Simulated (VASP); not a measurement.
Here is a VASP 6.6.1 calculation.

INCAR

```
SYSTEM = NbH2
PREC = Accurate
ENCUT = 600
EDIFF = 1E-8
ISMEAR = -1
SIGMA = 0.05
LREAL = .FALSE.
LASPH = .TRUE.
NELM = 100
ALGO = Normal
ISIF = 3
LWAVE = .FALSE.
LCHARG = .FALSE.
GGA = PS
NBANDS = 14
IBRION = 6
NFREE = 2
POTIM = 0.015
NSW = 1
```

File KPOINTS:

```
Automatic mesh
0
G
  16 16 16
  0 0 0
```

The input POSCAR:

```
NbH2
1.0
    0.0000000000      2.2084677270      2.2084677270
    2.2084677270      0.0000000000      2.2084677270
    2.2084677270      2.2084677270      0.0000000000
Nb H
1 2
Direct
    0.0000000000      0.0000000000      0.0000000000
    0.2500000000      0.2500000000      0.2500000000
    0.7500000000      0.7500000000      0.7500000000
```

Potentials or basis: VASP PAW PBE potentials, release 64 (Nb_sv, H).

Run with:

```console
$ cat potpaw_PBE.64/Nb_sv/POTCAR potpaw_PBE.64/H/POTCAR > POTCAR
$ mpirun -np 1 vasp_std > vasp.out
```

(1) Predict the elastic constants C11, C12, C44.

(2) What does it give for the Voigt bulk modulus?

(3) What does it give for the highest phonon frequency at Γ?

## Answers

(1) 355, 197, 102 GPa.

(2) 250 GPa.

(3) 1408 cm⁻¹.

Note on the elastic constants: the cell is under a pressure of 14.5 GPa, the mean of the first three numbers on OUTCAR's first "in kB" line. By the convention of its IBRION = 6 tables, VASP leaves the pressure out of the nine constants of the upper-left block (C11, C12, …, C33). The slopes of stress against strain, which give the moduli and decide stability, include it. So 14.5 GPa was added to those nine, and the others, such as C44, are unchanged. That makes C11 355 GPa in place of 340, and the Voigt bulk modulus 250 GPa in place of 235.

Caveat: the cell is under stress, which shifts elastic constants; the PAW data sets were made with another functional, which shifts forces and pressure a little.

The PBEsol elastic-constant run behind this (3 atoms in its input) took 24 min (wall time) on one MPI rank of Intel Xeon 6975P-C (Granite Rapids). The host was shared with other jobs, which can slow a run.
